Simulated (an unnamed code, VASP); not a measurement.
Al3Pd in VASP and in the unnamed code

```
Al Pd
1.0
     3.94691    0.00000    0.00000
     0.00000    3.94691    0.00000
     0.00000    0.00000    3.94691
Al Pd
3 1
Direct
  0.00000 0.50000 0.50000
  0.50000 0.00000 0.50000
  0.50000 0.47466 0.00000
  0.00000 0.00000 0.00000
```

Alike in both runs: task single point; functional PBE; k mesh 6 × 6 × 6; occupations fermi-dirac, width 0.15 eV; no spin polarisation.

```csv
,VASP,unnamed code
version,VASP 6.6.1,unnamed code
potentials or method,"VASP PAW PBE potentials, release 64 (Al, Pd), cutoff 520 eV","plane waves, PAW"
valence electrons in the cell,19,27
```

|  | VASP | unnamed code | unnamed code less VASP |
| --- | --- | --- | --- |
| rms of the force components (eV/Å) | 0.174 | 0.173 | -0.0003 |

Atom by atom the forces differ by 0.000 eV/Å (rms over components). The functional is the same, so the differences come from potentials, cutoffs and numerics. VASP's potentials hold 19 valence electrons a cell and the unnamed code's 27, so a difference there can come from the potentials and not from the codes.

Run times:

- unnamed code: 5.8 s of wall time on 1 thread of an Arm Neoverse V2.

Each time is that of a single run on a host shared with other jobs, which can slow it. A run may also have computed things that aren't shown. The unnamed code was a development build. These times show the scale of the cost.
